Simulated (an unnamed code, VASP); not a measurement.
CdCl: VASP beside the unnamed code

```
CELL_PARAMETERS angstrom
-3.48473 3.48473 2.62027
3.48473 -3.48473 2.62027
3.48473 3.48473 -2.62027
ATOMIC_POSITIONS crystal
Cd 0.00000 0.00000 0.00000
Cd 0.75000 0.25000 0.50000
Cl 0.25000 0.75000 0.50000
Cl 0.50000 0.50000 0.00000
```

Alike in both runs: functional PBE; k mesh 12 × 12 × 12; occupations gaussian, width 0.1 eV; no spin polarisation.

The unnamed code relaxed the structure, and its values are those at the end. VASP's run is a single point on that final structure, the one shown.

```csv
,VASP,unnamed code
version,VASP 6.6.1,unnamed code
potentials or method,"VASP PAW PBE potentials, release 64 (Cd_sv_GW, Cl)","scalar-relativistic, plane waves, PAW"
plane-wave cutoff (eV),630,420
valence electrons in the cell,54,54
```

```tsv
	VASP	unnamed code	unnamed code less VASP
gap on the k mesh at the Fermi level (eV)	none	none	-
pressure (GPa)	-0.1	0.0	+0.10
```

A gap of «none» marks a metal or a gap that the smearing closes.

Cost of the runs:

|  | VASP | unnamed code |
| --- | --- | --- |
| wall time | not given | 171 s |
| run on | 1 core | 1 thread |
| processor | AMD EPYC 9R45 (Zen 5) | Arm Neoverse V2 |
| launch command | `mpirun -np 1 vasp_std > vasp.out` | `dft run input.yaml --threads 1 --pin off --max-ram 2560MiB --backend cpu --events-out ev --progress --plain --runs-dir out` |

Each run was timed once on a shared host, so it is rough. The unnamed code's time covers its whole relaxation, of 6 steps. The unnamed code was a development build. These times show the scale of the cost.
